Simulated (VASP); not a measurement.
# Ir3C in VASP: further runs

The runs below take Ir3C through single point, with LDA.

Everything below comes from runs of VASP 6.6.1. Logs are shortened: lines on timing, memory, paths and dates and some standing lists are left out, and cuts for length are marked.

### 1 The cell of the first run

The cell holds a slab with vacuum, 4 atoms: a = 2.695 Å, b = 2.695 Å, c = 21.277 Å, α = 90.00°, β = 90.00°, γ = 120.00°.

### 2 Single point, LDA, collinear spin

The input, INCAR:

```
SYSTEM = Ir3C
PREC = Accurate ; ENCUT = 520
EDIFF = 1E-6 ; ISMEAR = 0
SIGMA = 0.1 ; LREAL = .False.
LASPH = .True. ; NELM = 200
ALGO = Normal ; ISIF = 2
LWAVE = .False. ; LCHARG = .False.
ISPIN = 2 ; MAGMOM = 0 0 0 2
LORBIT = 11 ; LMAXMIX = 4
LDIPOL = .True. ; IDIPOL = 3
DIPOL = 0.5 0.5 0.326 ; GGA = CA
NBANDS = 40 ; GGA_COMPAT = .False.
NELMDL = -8
```

The input, KPOINTS:

```
regular mesh
0
Gamma
  12 12 1
  0 0 0
```

The input, POSCAR:

```
Ir3C
1.0
    2.6946510889      0.0000000000      0.0000000000
   -1.3473255444      2.3336362973      0.0000000000
    0.0000000000      0.0000000000     21.2769546740
Ir C
3 1
Direct
    0.6666666667      0.3333333333      0.1879968286
    0.3333333333      0.6666666667      0.2885049938
    0.0000000000      0.0000000000      0.3890103072
    0.6666666667     -0.6666666667      0.4392994588
```

Potentials or basis: VASP PAW LDA potentials, release 64 (Ir_sv_GW, C).

Launch:

```
> cat potpaw_LDA.64/Ir_sv_GW/POTCAR potpaw_LDA.64/C/POTCAR > POTCAR
> mpirun -np 1 vasp_std > vasp.out
```

OUTCAR:

```text
SYSTEM = Ir3C
   PREC = Accurate
   ENCUT = 520
   EDIFF = 1E-6
   ISMEAR = 0
   LREAL = .False.
   LASPH = .True.
   NELM = 200
   ISIF = 2
   ISPIN = 2
   LORBIT = 11
   GGA = CA
   NELMDL = -8

 ion  position               nearest neighbor table
   1  0.667  0.333  0.188-   2 2.64   2 2.64   2 2.64
   2  0.333  0.667  0.289-   3 2.64   3 2.64   3 2.64   1 2.64   1 2.64   1 2.64
   3  0.000  0.000  0.389-   4 1.89   4 1.89   4 1.89   2 2.64   2 2.64   2 2.64
   4  0.667  0.333  0.439-   3 1.89   3 1.89   3 1.89

  LATTYP: Found a hexagonal cell.
 ALAT       =     2.6946510889
 C/A-ratio  =     7.8959961687

  Lattice vectors:

 A1 = (   2.6946510889,   0.0000000000,   0.0000000000)
 A2 = (  -1.3473255444,   2.3336362973,   0.0000000000)
 A3 = (   0.0000000000,   0.0000000000,  21.2769546740)

Analysis of symmetry for initial positions (statically):
=====================================================================
 Subroutine PRICEL returns:
 Original cell was already a primitive cell.

 Routine SETGRP: Setting up the symmetry group for a
 hexagonal supercell.

 Subroutine GETGRP returns: Found  6 space group operations
 (whereof  6 operations were pure point group operations)
 out of a pool of 24 trial point group operations.

The static configuration has the point symmetry C_3v.

Analysis of symmetry for dynamics (positions and initial velocities):
=====================================================================
 Subroutine PRICEL returns:
 Original cell was already a primitive cell.

 Routine SETGRP: Setting up the symmetry group for a
 hexagonal supercell.

 Subroutine GETGRP returns: Found  6 space group operations
 (whereof  6 operations were pure point group operations)
 out of a pool of 24 trial point group operations.

The dynamic configuration has the point symmetry C_3v.

Analysis of structural, dynamic, and magnetic symmetry:
=====================================================================
 Subroutine PRICEL returns:
 Original cell was already a primitive cell.

 Routine SETGRP: Setting up the symmetry group for a
 hexagonal supercell.

 Subroutine GETGRP returns: Found  6 space group operations
 (whereof  6 operations were pure point group operations)
 out of a pool of 24 trial point group operations.

The overall configuration has the point symmetry C_3v.

 Subroutine INISYM returns: Found  6 space group operations
 (whereof  6 operations are pure point group operations),
 and found     1 'primitive' translations

----------------------------------------------------------------------------------------

                                     Primitive cell

  volume of cell :     133.7966

  direct lattice vectors                    reciprocal lattice vectors
     2.694651089  0.000000000  0.000000000     0.371105559  0.214257895  0.000000000
    -1.347325544  2.333636297  0.000000000     0.000000000  0.428515789  0.000000000
     0.000000000  0.000000000 21.276954674     0.000000000  0.000000000  0.046999207

  length of vectors
     2.694651089  2.694651089 21.276954674     0.428515789  0.428515789  0.046999207

  position of ions in fractional coordinates (direct lattice)
     0.666666667  0.333333333  0.187996829
     0.333333333  0.666666667  0.288504994
     0.000000000  0.000000000  0.389010307
     0.666666667  0.333333333  0.439299459

  ion indices of the primitive-cell ions
   primitive index   ion index
                 1           1
                 2           2
                 3           3
                 4           4

----------------------------------------------------------------------------------------

 KPOINTS: regular mesh

Automatic generation of k-mesh.
 Grid dimensions read from file:
 generate k-points for:   12   12    1

 Generating k-lattice:
[... 22 lines left out ...]
  0.250000 -0.000000  0.000000      6.000000
  0.333333 -0.000000  0.000000      6.000000
  0.416667 -0.000000  0.000000      6.000000
[... 11 lines left out ...]
  0.333333  0.250000  0.000000     12.000000
  0.333333  0.333333  0.000000      2.000000
   k-points           NKPTS =     19   k-points in BZ     NKDIM =     19   number of bands    NBANDS=     40
   number of dos      NEDOS =    301   number of ions     NIONS =      4
   total plane-waves  NPLWV =  64000
   dimension x,y,z NGX =    20 NGY =   20 NGZ =  160
   dimension x,y,z NGXF=    40 NGYF=   40 NGZF=  320
   ions per type =               3   1
   NGX,Y,Z   is equivalent  to a cutoff of  12.34, 12.34, 12.50 a.u.
   NGXF,Y,Z  is equivalent  to a cutoff of  24.68, 24.68, 25.00 a.u.
 SYSTEM =  Ir3C
   PREC   = accura    normal or accurate (medium, high low for compatibility)
   ISTART =      0    job   : 0-new  1-cont  2-samecut
   ICHARG =      2    charge: 1-file 2-atom 10-const
   ISPIN  =      2    spin polarized calculation?
   LNONCOLLINEAR =      F non collinear calculations
   LSORBIT =      F    spin-orbit coupling
   LASPH  =      T    aspherical Exc in radial PAW
   ENCUT  =  520.0 eV  38.22 Ry    6.18 a.u.   5.01  5.01 39.56*2*pi/ulx,y,z
   NELM   =    200;   NELMIN=  2; NELMDL= -8     # of ELM steps
   EDIFF  = 0.1E-05   stopping-criterion for ELM
   LREAL  =      F    real-space projection
   EDIFFG = 0.1E-04   stopping-criterion for IOM
   NSW    =      0    number of steps for IOM
   IBRION =     -1    ionic relax: 0-MD 1-quasi-New 2-CG
   NFREE  =      0    steps in history (QN), initial steepest desc. (CG)
   ISIF   =      2    stress and relaxation
   ISYM   =      2    0-nonsym 1-usesym 2-fastsym
   POTIM  = 0.5000    time-step for ionic-motion
   TEBEG  =    0.0;   TEEND  =   0.0 temperature during run
   PSTRESS=    0.0 pullay stress
   NELECT =      55.0000    total number of electrons
   NUPDOWN=      -1.0000    fix difference up-down
   EMIN   =  10.00;   EMAX   =-10.00  energy-range for DOS
   EFERMI =   0.00;   METHOD = LEGACY
   ISMEAR =     0;   SIGMA  =   0.10  broadening in eV -4-tet -1-fermi 0-gaus
   EFERMI_NEDOS =   21; number of points for ismear=-14 and -15
   IALGO  =     38    algorithm
   IMIX   =      4    mixing-type and parameters
     AMIX     =   0.40;   BMIX     =  1.00
     AMIX_MAG =   1.60;   BMIX_MAG =  1.00
  volume/ion in A,a.u.               =      33.45       225.73
  Fermi-wavevector in a.u.,A,eV,Ry     =   1.217252  2.300274 20.159801  1.481704
  Thomas-Fermi vector in A             =   2.352579
   LORBIT       =     11    0 simple, 1 ext, 2 COOP (PROOUT), +10 PAW based schemes
   GGA     = CA    functional components
   LHFCALC =     F    Hartree Fock is set to
   AEXX    =    0.0000 exact exchange contribution
   IVDW    =     0    specifies the selected vdW correction
   LEPSILON=     F    determine dielectric tensor
   LRPA    =     F    only Hartree local field effects (RPA)
 spin polarized calculation
 Gauss-broadening in eV      SIGMA  =   0.10
  energy-cutoff  :      520.00
  volume of cell :      133.80
 maximum number of plane-waves:      3675
 NGX is ok and might be reduce to    20

 dipolmoment           0.000000      0.000000      0.007011 electrons x Angstroem

 number of electron      55.0000000 magnetization       0.0001695

 number of electron      55.0000000 magnetization      -0.0000736

 dipolmoment           0.000000      0.000000     -0.009405 electrons x Angstroem

 Free energy of the ion-electron system (eV)
  ---------------------------------------------------
  ext. energy  EPLUGINS =         0.00000000
  ---------------------------------------------------
  free energy    TOTEN  =       -37.69780981 eV

  energy without entropy =      -37.68251757  energy(sigma->0) =      -37.69016369

 E-fermi :   0.7697     XC(G=0):  -5.9802

 val. band max:        0.7568034084   @ k =   0.5000  -0.0000   0.0000
 cond. band min:       0.7989129883   @ k =   0.4167  -0.0000   0.0000
 fundamental gap:      0.0421095800
 Fermi energy:         0.7696900754

 spin component 1

 k-point     1 :       0.0000    0.0000    0.0000
  band No.  band energies     occupation
      1     -92.6781      1.00000
      2     -91.7286      1.00000
      3     -91.3826      1.00000
      4     -49.9387      1.00000
      5     -49.5831      1.00000
      6     -49.5831      1.00000
[... 787 lines left out ...]
     38      12.6015      0.00000
     39      13.2281      0.00000
 Fermi energy:         0.7696900754

 spin component 2

 k-point     1 :       0.0000    0.0000    0.0000
  band No.  band energies     occupation
      1     -92.6781      1.00000
      2     -91.7286      1.00000
      3     -91.3827      1.00000
      4     -49.9387      1.00000
      5     -49.5831      1.00000
      6     -49.5831      1.00000
[... 787 lines left out ...]
     38      12.6015      0.00000
     39      13.2279      0.00000
 [bands above 39 left out]

------------------------ aborting loop because EDIFF is reached ----------------------------------------

 vacuum level on the upper side and lower side of the slab       (xc-potential included)        -0.141         0.123

  FORCE on cell =-STRESS in cart. coord.  units (eV):
  Direction    XX          YY          ZZ          XY          YZ          ZX
  --------------------------------------------------------------------------------------
  -------------------------------------------------------------------------------------
  Total        8.3469603      8.3469603      8.6816804      0.0000000      0.0000000      0.0000000
  in kB       99.9525204     99.9525204    103.9607003      0.0000000      0.0000000      0.0000000
  external PRESSURE =     101.2885803 kB  Pullay stress =       0.0000000 kB

 VOLUME and BASIS-vectors are now :
 -----------------------------------------------------------------------------
  energy-cutoff  :      520.00
  volume of cell :      133.80
      direct lattice vectors                 reciprocal lattice vectors
     2.694651089  0.000000000  0.000000000     0.371105559  0.214257895  0.000000000
    -1.347325544  2.333636297  0.000000000     0.000000000  0.428515789  0.000000000
     0.000000000  0.000000000 21.276954674     0.000000000  0.000000000  0.046999207

 POSITION                                       TOTAL-FORCE (eV/Angst)
 -----------------------------------------------------------------------------------
      1.34733      0.77788      4.00000        -0.000000      0.000000     -0.291559
     -0.00000      1.55576      6.13851        -0.000000     -0.000000     -2.762757
      0.00000      0.00000      8.27695         0.000000     -0.000000      0.931251
      1.34733      0.77788      9.34695         0.000000     -0.000000      2.123065
 -----------------------------------------------------------------------------------
    total drift:                               -0.000000      0.000000     -0.000474

  FREE ENERGIE OF THE ION-ELECTRON SYSTEM (eV)
  ---------------------------------------------------
  free  energy   TOTEN  =       -37.6978098127 eV

  energy  without entropy=      -37.6825175744  energy(sigma->0) =      -37.69016369

 vacuum level on the upper side and lower side of the slab         6.425         6.686

 total charge

# of ion       s       p       d       f       tot
--------------------------------------------------
    1        3.981   6.089   6.293   0.020  16.383
    2        3.972   6.121   6.396   0.031  16.520
    3        4.265   6.187   6.547   0.061  17.061
    4        0.952   1.462   0.000   0.000   2.413
--------------------------------------------------
tot         13.169  19.859  19.236   0.112  52.376

 magnetization (x)

# of ion       s       p       d       f       tot
--------------------------------------------------
    1       -0.000   0.000  -0.000  -0.000  -0.000
    2        0.000   0.000  -0.000  -0.000  -0.000
    3        0.000   0.000  -0.000  -0.000  -0.000
    4        0.000  -0.000   0.000   0.000  -0.000
--------------------------------------------------
tot         -0.000  -0.000  -0.000  -0.000  -0.000
```

It took 19 min on 1 thread of AMD EPYC 7R43 (Zen 3), shared host; peak memory 0.26 GiB.

What came out:

```
Free energy                                           : -37.6978 eV
Largest force                                         : 2.763 eV/Å
Net moment                                            : 0.00 μB per cell
Valence electrons inside the program's atomic spheres : Ir 16.38, 16.52, 17.06; C 2.41
```

Forces in eV/Å, atoms in the order of the input:
```
Ir   0.000  0.000 -0.292
Ir   0.000  0.000 -2.763
Ir   0.000  0.000  0.931
C    0.000  0.000  2.123
```

Levels at points of the mesh, in eV from the Fermi level:
Spin up:
```tsv
k point	band 24	band 25	band 26	band 27	band 28	band 29	band 30	band 31	band 32	band 33
(0.00, 0.00, 0.00)	-3.34	-2.47	-2.47	-1.17	-1.17	-0.42	0.34	0.34	0.83	5.29
(0.50, 0.00, 0.00)	-0.50	-0.39	-0.03	-0.01	1.06	1.13	1.58	2.59	3.43	4.45
```
Spin down:
| k point | band 24 | band 25 | band 26 | band 27 | band 28 | band 29 | band 30 | band 31 | band 32 | band 33 |
| --- | --- | --- | --- | --- | --- | --- | --- | --- | --- | --- |
| (0.00, 0.00, 0.00) | -3.34 | -2.47 | -2.47 | -1.17 | -1.17 | -0.42 | 0.34 | 0.34 | 0.83 | 5.29 |
| (0.50, 0.00, 0.00) | -0.50 | -0.39 | -0.03 | -0.01 | 1.06 | 1.13 | 1.58 | 2.59 | 3.43 | 4.45 |

Caveat: spin-orbit coupling is left out, which moves the levels of the heavy elements.

[end of part 1 of 2]
